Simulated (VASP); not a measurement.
CsI: single point with PBE

Crystal: CsI.

```xyz
2
Lattice="0.0000 3.9273 3.9273 3.9273 0.0000 3.9273 3.9273 3.9273 0.0000" Properties=species:S:1:pos:R:3 pbc="T T T"
Cs    0.0000    0.0000    0.0000
I     3.9273    3.9273    3.9273
```

```
Program                : VASP 6.6.1
Task                   : single point
Functional             : PBE
Potentials or basis    : VASP PAW PBE potentials, release 64 (Cs_sv, I)
Cutoff                 : 500 eV
k mesh                 : 6 × 6 × 6
Occupations            : gaussian, width 0.02 eV
Spin                   : no spin polarisation
Dipole correction      : no
Further INCAR settings : ALGO = Normal; EDIFF = 1e-06; NBANDS = 15
```

```json
{
 "Pressure": "0.0 GPa",
 "Band gap on the k mesh": "3.86 eV, direct"
}
```

Levels at points of the mesh, in eV from the valence-band top:
```csv
k point,band 5,band 6,band 7,band 8,band 9,band 10,band 11,band 12
"(0.00, 0.00, 0.00)",-6.79,0.00,0.00,0.00,3.86,5.67,5.67,5.67
"(0.50, 0.00, 0.00)",-6.75,-0.75,-0.31,-0.31,5.83,6.29,7.31,7.31
"(0.50, 0.50, 0.00)",-6.85,-0.29,-0.10,-0.10,4.50,5.82,6.95,7.29
```

It took 62 s on 1 thread of Intel Xeon 8259CL, on a shared host, peak memory 0.27 GiB.

Caveat: spin-orbit coupling is left out, which moves the levels of the heavy elements. As with any semilocal functional, this PBE gap is likely too small.
